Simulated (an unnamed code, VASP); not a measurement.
GaN: VASP beside the unnamed code

```
Ga N
1.0
     3.04140    0.00000    0.00000
    -1.52070    2.63393    0.00000
     0.00000    0.00000    4.83000
Ga N
2 2
Direct
  0.33333 0.66667 0.99930
  0.66667 0.33333 0.49930
  0.33333 0.66667 0.37570
  0.66667 0.33333 0.87570
```

Alike in both runs: task single point; functional LDA; k mesh 12 × 12 × 6; occupations gaussian, width 0.05 eV; no spin polarisation.

|  | VASP | unnamed code |
| --- | --- | --- |
| version | VASP 6.6.1 | unnamed code |
| potentials or method | VASP PAW LDA potentials, release 64 (Ga_d, N) | scalar-relativistic, plane waves, PAW |
| plane-wave cutoff (eV) | 520 | 520 |
| valence electrons in the cell | 36 | 36 |

VASP gave:

```
gap on the k mesh at the Fermi level (eV) : 3.08
least direct gap on the mesh (eV)         : 3.08
rms of the force components (eV/Å)        : 0.333
```

Problem. Estimate the unnamed code's values.

Solution. gap on the k mesh at the Fermi level (eV): 3.06; least direct gap on the mesh (eV): 3.06; rms of the force components (eV/Å): 0.326.

LDA's correlation is that of Perdew and Zunger in VASP and of Perdew and Wang (1992) in the unnamed code. Atom by atom the forces differ by 0.007 eV/Å (rms over components).

Time and hardware:

|  | VASP | unnamed code |
| --- | --- | --- |
| wall time | not given | 13 s |
| run on | 1 core | 1 thread |
| processor | Intel Xeon 6975P-C (Granite Rapids) | Arm Neoverse N1 |
| launch command | `mpirun -np 1 vasp_std > vasp.out` | `dft run input.yaml --threads 1 --pin off --max-ram 2048MiB --backend cpu --events-out ev --progress --plain --runs-dir out` |

Each run was timed once on a shared host, so it is rough. A run may also have computed things that aren't shown. The unnamed code was a development build.
